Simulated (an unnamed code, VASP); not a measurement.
**One calculation of W, two programs**

The input INCAR:

```
SYSTEM = W
  PREC = Accurate
  ENCUT = 520
  EDIFF = 1E-7
  ISMEAR = 0
  SIGMA = 0.15
  LREAL = .False.
  LASPH = .True.
  NELM = 60
  ALGO = Fast
  ISIF = 2
  LWAVE = .False.
  LCHARG = .False.
  GGA = PS
  NBANDS = 13
```

KPOINTS

```
regular mesh
0
Gamma
  20 20 20
  0 0 0
```

Contents of POSCAR:

```
W
1.0
    0.0000000000      1.9691000000      1.9691000000
    1.9691000000      0.0000000000      1.9691000000
    1.9691000000      1.9691000000      0.0000000000
W
1
Direct
    0.0000000000      0.0000000000      0.0000000000
```

Input for the unnamed code:

```yaml
crystal:
  lattice:
    - [0.0, 1.9691, 1.9691]
    - [1.9691, 0.0, 1.9691]
    - [1.9691, 1.9691, 0.0]
  atoms:
    - { symbol: W, position: [0.0, 0.0, 0.0] }
basis:
  ecutwfc: 420
kpoints:
  mp_grid: { grid: [20, 20, 20] }
hamiltonian:
  xc: pbesol
scf:
  occupations: { method: gaussian, width: 0.15 }
output:
  forces: true
  stress: true
  eigenvalues: true
```

Change from the starting cell: strain -0.030 along x and y, -0.030 along z, atoms carried along.

Alike in both runs: task single point; functional PBEsol; k mesh 20 × 20 × 20; occupations gaussian, width 0.15 eV; no spin polarisation.

|  | VASP | unnamed code |
| --- | --- | --- |
| version | VASP 6.6.1 | unnamed code |
| potentials or method | VASP PAW PBE potentials, release 64 (W_sv) | scalar-relativistic, plane waves, PAW |
| plane-wave cutoff (eV) | 520 | 420 |
| valence electrons in the cell | 14 | 14 |

|  | VASP | unnamed code | unnamed code less VASP |
| --- | --- | --- | --- |
| gap on the k mesh at the Fermi level (eV) | none | none | - |
| pressure (GPa) | 15.7 | 14.7 | -0.97 |

VASP's potentials were made for PBE, not for PBEsol. A gap of «none» marks a metal or a gap that the smearing closes.

Neither program's run includes spin-orbit coupling.

Cost of the runs:

|  | unnamed code | VASP |
| --- | --- | --- |
| wall time | 2.1 s | not given |
| run on | 1 thread | 1 core |
| processor | Arm Neoverse V2 | Intel Xeon Platinum 8259CL (Skylake/Cascade Lake) |
| launch command | `dft run input.yaml --threads 1 --pin off --max-ram 2560MiB --backend cpu --events-out ev --progress --plain --runs-dir out` | `mpirun -np 1 vasp_std > vasp.out` |

Each run was timed once on a host shared with other jobs, which can slow it. A run may also have computed things that aren't shown. The unnamed code was a development build.
